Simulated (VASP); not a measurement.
Write the native input for VASP 6.6.1 that does the following.

| Item | Value |
| --- | --- |
| Task | single point |
| Functional | PBEsol |
| Potentials or basis | VASP PAW PBE potentials, release 64 (Hg, Te) |
| Cutoff | 500 eV |
| k mesh | 4 × 4 × 2 |
| Occupations | fermi-dirac, width 0.1 eV |
| Spin | no spin polarisation |
| Dipole correction | no |
| Further INCAR settings | ALGO = Normal; EDIFF = 1e-06; NBANDS = 26 |

The structure of HgTe lies in POSCAR:

```
HgTe
1.0
    2.9925200000     -3.4669300000      0.0000000000
    2.9925200000      3.4669300000      0.0000000000
    0.0000000000      0.0000000000      5.7981600000
Hg Te
2 2
Direct
    0.3430500000      0.6569500000      0.7500000000
    0.6569500000      0.3430500000      0.2500000000
    0.7848100000      0.2151900000      0.7500000000
    0.2151900000      0.7848100000      0.2500000000
```

The input as run:

INCAR

```
SYSTEM = HgTe
  PREC = Accurate
  ENCUT = 500
  EDIFF = 1E-6
  ISMEAR = -1
  SIGMA = 0.1
  LREAL = .FALSE.
  LASPH = .TRUE.
  NELM = 120
  ALGO = Normal
  ISIF = 2
  LWAVE = .FALSE.
  LCHARG = .FALSE.
  GGA = PS
  NBANDS = 26
  GGA_COMPAT = .FALSE.
```

KPOINTS

```
regular mesh
0
G
  4 4 2
  0 0 0
```

Potentials or basis: VASP PAW PBE potentials, release 64 (Hg, Te).

Command:

```bash
$ cat potpaw_PBE.64/Hg/POTCAR potpaw_PBE.64/Te/POTCAR > POTCAR
$ mpirun -np 1 vasp_std > vasp.out
```

Results of the run:

| Property | Result |
| --- | --- |
| Pressure | -3.5 GPa |
| Largest force | 0.252 eV/Å |
| Band gap on the k mesh | zero (bands 18 and 19 overlap by 2.07 eV) |

Caveat: the k points lie up to 0.54 Å⁻¹ apart, too coarse for converged energies and pressures of a metal; the PAW data sets were made with another functional, which shifts forces and pressure a little; spin-orbit coupling is left out, which moves the levels of the heavy elements.

It took 36 s on 1 thread of Intel Xeon 8481C (shared host), peak memory 0.24 GiB.
